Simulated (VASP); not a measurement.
# CoPdO2 (R-3m) in VASP: vibrations by perturbation theory with PBE

Aim: the vibrations by perturbation theory of CoPdO2 with PBE.

All numbers are computed with VASP 6.6.1; they aren't measurements. Logs are shortened: lines on timing, memory, paths and dates and some standing lists are left out, and cuts for length are marked.

### Step 1. The cell of the first run

Symmetry: R-3m, No. 166, trigonal system. The conventional cell has a = 2.831 Å, b = 2.831 Å, c = 17.746 Å, α = 90.00°, β = 90.00°, γ = 120.00°. Co (site symmetry -3m) has 6 O at 1.90 Å within 2.5 Å. Pd (site symmetry -3m) has 2 O at 2.00 Å within 2.6 Å. O (site symmetry 3m) has 3 Co at 1.90 Å and 1 Pd at 2.00 Å and 3 O at 2.52 Å within 2.6 Å.

### Step 2. Vibrations by perturbation theory, PBE

Contents of INCAR:

```
PREC     = Accurate       # precision mode
ENCUT    = 520            # plane-wave cutoff, eV
EDIFF    = 1E-8           # SCF threshold, eV
ISMEAR   = 1              # smearing method
SIGMA    = 0.2            # smearing width, eV
LREAL    = False          # projectors in reciprocal space
LASPH    = True           # aspherical terms in the spheres
NELM     = 80             # most SCF steps
ALGO     = Normal         # electronic algorithm
ISIF     = 2              # what is computed and relaxed
LWAVE    = False          # write WAVECAR
LCHARG   = True           # write CHGCAR
GGA      = PE             # functional
IBRION   = 8              # ionic algorithm
NSW      = 1              # ionic steps
```

Contents of KPOINTS:

```
Automatic mesh
0
Gamma
  8 8 8
```

Contents of POSCAR:

```
CoPdO2
1.0
    1.4153000000      0.8171238360      5.9153333333
   -1.4153000000      0.8171238360      5.9153333333
    0.0000000000     -1.6342476720      5.9153333333
Co Pd O
1 1 2
Direct
    0.5000000000      0.5000000000      0.5000000000
    0.0000000000      0.0000000000      0.0000000000
    0.8874637042      0.8874637042      0.8874637042
    0.1125362958      0.1125362958      0.1125362958
```

Potentials or basis: VASP PAW PBE potentials, release 64 (Co, Pd, O).

Started as:

```
$ cat potpaw_PBE.64/Co/POTCAR potpaw_PBE.64/Pd/POTCAR potpaw_PBE.64/O/POTCAR > POTCAR
$ mpirun -np 1 vasp_std > vasp.out
```

OUTCAR:

```text
PREC = Accurate
   ENCUT = 520
   EDIFF = 1E-8
   ISMEAR = 1
   LREAL = False
   LASPH = True
   NELM = 80
   ISIF = 2
   GGA = PE
   IBRION = 8
   NSW = 1

 ion  position               nearest neighbor table
   1  0.500  0.500  0.500-   4 1.90   4 1.90   3 1.90   3 1.90   4 1.90   3 1.90
   2  0.000  0.000  0.000-   3 2.00   4 2.00
   3  0.887  0.887  0.887-   1 1.90   1 1.90   1 1.90   2 2.00
   4  0.113  0.113  0.113-   1 1.90   1 1.90   1 1.90   2 2.00

  LATTYP: Found a trigonal (rhomboedric) cell.
 ALAT       =     6.1369319613
 COS(alpha) =     0.8936287183

  Lattice vectors:

 A1 = (   1.4153000000,   0.8171238360,   5.9153333333)
 A2 = (  -1.4153000000,   0.8171238360,   5.9153333333)
 A3 = (   0.0000000000,  -1.6342476720,   5.9153333333)

Analysis of symmetry for initial positions (statically):
=====================================================================
 Subroutine PRICEL returns:
 Original cell was already a primitive cell.

 Routine SETGRP: Setting up the symmetry group for a
 trigonal (rhombohedral) supercell.

 Subroutine GETGRP returns: Found 12 space group operations
 (whereof 12 operations were pure point group operations)
 out of a pool of 12 trial point group operations.

The static configuration has the point symmetry D_3d.

Analysis of symmetry for dynamics (positions and initial velocities):
=====================================================================
 Subroutine PRICEL returns:
 Original cell was already a primitive cell.

 Routine SETGRP: Setting up the symmetry group for a
 trigonal (rhombohedral) supercell.

 Subroutine GETGRP returns: Found 12 space group operations
 (whereof 12 operations were pure point group operations)
 out of a pool of 12 trial point group operations.

The dynamic configuration has the point symmetry D_3d.

 Subroutine INISYM returns: Found 12 space group operations
 (whereof 12 operations are pure point group operations),
 and found     1 'primitive' translations

----------------------------------------------------------------------------------------

                                     Primitive cell

  volume of cell :      41.0456

  direct lattice vectors                    reciprocal lattice vectors
     1.415300000  0.817123836  5.915333333     0.353281990  0.203967452  0.056350727
    -1.415300000  0.817123836  5.915333333    -0.353281990  0.203967452  0.056350727
     0.000000000 -1.634247672  5.915333333     0.000000000 -0.407934904  0.056350727

  length of vectors
     6.136931961  6.136931961  6.136931961     0.411808560  0.411808560  0.411808560

  position of ions in fractional coordinates (direct lattice)
     0.500000000  0.500000000  0.500000000
     0.000000000  0.000000000  0.000000000
     0.887463704  0.887463704  0.887463704
     0.112536296  0.112536296  0.112536296

  ion indices of the primitive-cell ions
   primitive index   ion index
                 1           1
[... 121 lines left out ...]
  ---------------------------------------------------
  free energy    TOTEN  =       -25.54926694 eV

  energy without entropy =      -25.54215881  energy(sigma->0) =      -25.54689757

 E-fermi :   7.7403     XC(G=0): -12.4891

 val. band max:        7.7148795627   @ k =  -0.3750  -0.3750   0.2500
 cond. band min:       8.0893545352   @ k =   0.5000   0.5000   0.0000
 fundamental gap:      0.3744749725
 Fermi energy:         7.7402869500

 k-point     1 :       0.0000    0.0000    0.0000
  band No.  band energies     occupation
      1     -13.1261      2.00000
      2     -11.2107      2.00000
      3      -0.6987      2.00000
      4       1.7777      2.00000
      5       1.7777      2.00000
      6       2.7984      2.00000
[... 505 lines left out ...]
      6       2.3219      2.00000
[... 11 lines left out ...]
     18       9.5573     -0.00000
     19      11.5472     -0.00000

 [... further k-points ...]

------------------------ aborting loop because EDIFF is reached ----------------------------------------

  FORCE on cell =-STRESS in cart. coord.  units (eV):
  Direction    XX          YY          ZZ          XY          YZ          ZX
  --------------------------------------------------------------------------------------
  -------------------------------------------------------------------------------------
  Total        1.5258710      1.5258710      1.5332979      0.0000000      0.0000000      0.0000000
  in kB       59.5609380     59.5609380     59.8508414      0.0000000      0.0000000      0.0000000
  external PRESSURE =      59.6575725 kB  Pullay stress =       0.0000000 kB

 VOLUME and BASIS-vectors are now :
 -----------------------------------------------------------------------------
  energy-cutoff  :      520.00
  volume of cell :       41.05
      direct lattice vectors                 reciprocal lattice vectors
     1.415300000  0.817123836  5.915333333     0.353281990  0.203967452  0.056350727
    -1.415300000  0.817123836  5.915333333    -0.353281990  0.203967452  0.056350727
     0.000000000 -1.634247672  5.915333333     0.000000000 -0.407934904  0.056350727

 POSITION                                       TOTAL-FORCE (eV/Angst)
 -----------------------------------------------------------------------------------
      0.00000      0.00000      8.87300         0.000000      0.000000      0.000000
      0.00000      0.00000      0.00000        -0.000000      0.000000      0.000000
      0.00000      0.00000     15.74893         0.000000     -0.000000      0.051999
      0.00000      0.00000      1.99707         0.000000     -0.000000     -0.051999
 -----------------------------------------------------------------------------------
    total drift:                               -0.000000     -0.000000     -0.000000

  FREE ENERGIE OF THE ION-ELECTRON SYSTEM (eV)
  ---------------------------------------------------
  free  energy   TOTEN  =       -25.5492669439 eV

  energy  without entropy=      -25.5421588093  energy(sigma->0) =      -25.54689757

[... ionic steps 2 to 9 ...]

--------------------------------------- Ionic step       10  -------------------------------------------

------------------------ aborting loop because EDIFF is reached ----------------------------------------

[... ionic steps 11 to 11 ...]

--------------------------------------- Ionic step       12  -------------------------------------------

 Free energy of the ion-electron system (eV)
  ---------------------------------------------------
  ---------------------------------------------------
  free energy    TOTEN  =        -0.38686876 eV

  energy without entropy =       -0.38687960

------------------------ aborting loop because EDIFF is reached ----------------------------------------

 INTERNAL STRAIN TENSOR  FOR ION    3  DIRECTION 3   (eV/Angst):
 -----------------------------------------------------------------------------
    -8.81722 -0.00000  0.00000
    -0.00000 -8.81722 -0.00000
     0.00000  0.00000  5.65483

 INTERNAL STRAIN TENSOR FOR ION    4 for displacements in x,y,z  (eV/Angst):
          X           Y           Z          XY          YZ          ZX
  --------------------------------------------------------------------------------
  x     0.00000     0.00000     0.00000    -5.87962     0.00000    11.11101
  y    -5.87962     5.87962    -0.00000    -0.00000    10.74122     0.00000
  z     8.81722     8.81722    -5.65483     0.00000     0.00000     0.00000

 SECOND DERIVATIVES (NOT SYMMETRIZED)
 ------------------------------------
               1X          1Y          1Z          2X          2Y          2Z          3X          3Y          3Z          4X          4Y          4Z
  1X   -26.900748    0.000000    0.000000   -1.527397    0.000000   -0.000000   14.214072    0.000000    0.000000   14.214072    0.000000    0.000000
  1Y     0.000000  -26.900748    0.000000    0.000000   -1.527397    0.000000    0.000000   14.214072    0.000000    0.000000   14.214072    0.000000
  1Z     0.000000    0.000000  -26.997070    0.000000   -0.000000    2.333316    0.000000    0.000000   12.331877    0.000000    0.000000   12.331877
  2X    -1.525270    0.000000    0.000000   -5.272496    0.000000    0.000000    3.398883    0.000000    0.000000    3.398883    0.000000    0.000000
  2Y     0.000000   -1.525270    0.000000    0.000000   -5.272496    0.000000    0.000000    3.398883   -0.000000    0.000000    3.398883   -0.000000
  2Z     0.000000    0.000000    2.338199    0.000000    0.000000  -22.093833    0.000000    0.000000    9.877817    0.000000    0.000000    9.877817
  3X    14.216407   -0.000000    0.000000    3.400366    0.000000    0.000000  -15.954851   -0.000000    0.000000   -1.661922    0.000000    0.000000
  3Y    -0.000000   14.216407   -0.000000    0.000000    3.400366    0.000000    0.000000  -15.954851   -0.000000    0.000000   -1.661922   -0.000000
  3Z     0.000000    0.000000   12.341676    0.000000    0.000000    9.883982    0.000000    0.000000  -24.630222    0.000000    0.000000    2.404564
  4X    14.216407   -0.000000    0.000000    3.400366    0.000000    0.000000   -1.661922    0.000000    0.000000  -15.954851   -0.000000    0.000000
  4Y    -0.000000   14.216407   -0.000000    0.000000    3.400366    0.000000    0.000000   -1.661922   -0.000000    0.000000  -15.954851   -0.000000
  4Z     0.000000    0.000000   12.341676    0.000000    0.000000    9.883982    0.000000    0.000000    2.404564    0.000000    0.000000  -24.630222

 Eigenvectors and eigenvalues of the dynamical matrix
 ----------------------------------------------------

   1 f  =   20.478688 THz   128.671393 2PiTHz  683.095510 cm-1    84.693011 meV
             X         Y         Z           dx          dy          dz
      0.000000  0.000000  8.873000     0.000000   -0.000000   -0.400120
      0.000000  0.000000  0.000000     0.000000   -0.000000   -0.193305
      0.000000  0.000000 15.748931    -0.000000    0.000000    0.633458
      0.000000  0.000000  1.997069    -0.000000    0.000000    0.633458
[... 71 lines left out ...]
  12 f/i=    0.002857 THz     0.017951 2PiTHz    0.095298 cm-1     0.011816 meV
             X         Y         Z           dx          dy          dz
      0.000000  0.000000  8.873000    -0.000000   -0.000000    0.546575
      0.000000  0.000000  0.000000    -0.000000   -0.000000    0.734298
      0.000000  0.000000 15.748931    -0.000000   -0.000000    0.284660
      0.000000  0.000000  1.997069    -0.000000   -0.000000    0.284660

--------------------------------------------------------------------------------------------------------

 ELASTIC MODULI CONTR FROM IONIC RELAXATION (kBar)
 Direction    XX          YY          ZZ          XY          YZ          ZX
 --------------------------------------------------------------------------------
 XX        -413.3207    -35.6775    143.9801      0.0000    344.9495     -0.0000
 YY         -35.6775   -413.3207    143.9801     -0.0000   -344.9495      0.0000
 ZZ         143.9801    143.9801    -92.3401     -0.0000      0.0000      0.0000
 XY           0.0000     -0.0000     -0.0000   -188.8216     -0.0000    356.8252
 YZ         344.9495   -344.9495      0.0000     -0.0000   -630.1723      0.0000
 ZX          -0.0000      0.0000      0.0000    356.8252      0.0000   -674.3097
 --------------------------------------------------------------------------------
```

It took 35 min on 1 thread of Intel Xeon Platinum 8488C (Sapphire Rapids), shared host; peak memory 0.82 GiB.

What came out:

| Property | Result |
| --- | --- |
| Highest phonon frequency at Γ, LO-TO splitting left out | 683 cm⁻¹ |

Phonon frequencies in cm⁻¹ (negative: imaginary):
```
              q point                                frequencies
(0.000, 0.000, 0.000)  0 0 0 157 157 304 493 493 642 642 678 683
```

Caveat: the cell stands under pressure or tension, which shifts response properties; the run has no spin polarisation.
